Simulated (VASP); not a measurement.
The system is Al2Au.

```
Al Au
1.0
     0.00000    3.00000    3.00000
     3.00000    0.00000    3.00000
     3.00000    3.00000    0.00000
Al Au
2 1
Cartesian
  1.5000 1.5000 1.5000
  4.5000 4.5000 4.5000
  0.0000 0.0000 0.0000
```

* Program: VASP 6.6.1
* Task: relaxation of volume and atoms at fixed shape
* Functional: PBE
* Potentials or basis: VASP PAW PBE potentials, release 64 (Al, Au)
* Cutoff: 500 eV
* k mesh: 7 × 7 × 7
* Occupations: methfessel-paxton, width 0.1 eV
* Spin: no spin polarisation

At the start: pressure 3.1 GPa; volume 18.00 Å³/atom.

**Question.** Where does the relaxation end?

**Answer.** Over 3 steps the energy falls by 4.8 meV/atom and the volume is 18.50 Å³/atom (+2.8 %); space group Fm-3m (No. 225, to 0.1 Å) before and after.

Step by step:
| step | energy change (eV) | largest force (eV/Å) | pressure (GPa) | volume (Å³) |
| --- | --- | --- | --- | --- |
| 1 | 0.0000 | 0.0000 | 3.15 | 54.00 |
| 2 | -0.0046 | 0.0000 | -2.36 | 56.81 |
| 3 | -0.0144 | 0.0000 | -0.01 | 55.51 |

Final structure:
```
CELL_PARAMETERS angstrom
0.00000 3.02771 3.02771
3.02771 0.00000 3.02771
3.02771 3.02771 0.00000
ATOMIC_POSITIONS crystal
Al 0.25000 0.25000 0.25000
Al 0.75000 0.75000 0.75000
Au 0.00000 0.00000 0.00000
```

The PBE cell relaxation behind this (3 atoms in its input) needed 25 s on one MPI rank of Intel Xeon 8481C. Launch command: `mpirun -np 1 vasp_std > vasp.out`. The host was shared with other jobs.
